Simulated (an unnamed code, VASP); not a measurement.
**Two plane-wave programs on TiTe**

```
Ti Te
1.0
     5.93421    2.96711    2.96711
     2.96711    5.93421    2.96711
     2.96711    2.96711    5.93421
Ti Te
2 2
Direct
  0.00000 0.00000 0.00000
  0.50000 0.50000 0.50000
  0.25000 0.25000 0.25000
  0.75000 0.75000 0.75000
```

Alike in both runs: task single point; functional PBE; k mesh 6 × 6 × 6; collinear spin.

|  | VASP | unnamed code |
| --- | --- | --- |
| version | VASP 6.6.1 | unnamed code |
| potentials or method | VASP PAW PBE potentials, release 64 (Ti_sv, Te) | PAW plane waves |
| plane-wave cutoff (eV) | 500 | 420 |
| occupations | fermi-dirac, width 0.1 eV | fermi-dirac |
| valence electrons in the cell | 36 | 56 |

The unnamed code gave:

* pressure (GPa): -4.8
* net moment per atom (μB): 0.88
* size of the moment on the site where the two differ most (μB): 1.48

**Question.** What did VASP give for the same quantities?

**Answer.** Pressure (GPa): -4.8; net moment per atom (μB): 0.88; size of the moment on the site where the two differ most (μB): 1.42.

Site moments also hang on the region over which each program counts them. VASP's potentials hold 36 valence electrons a cell and the unnamed code's 56, so a difference there can come from the potentials and not from the codes.

Spin-orbit coupling is off throughout.
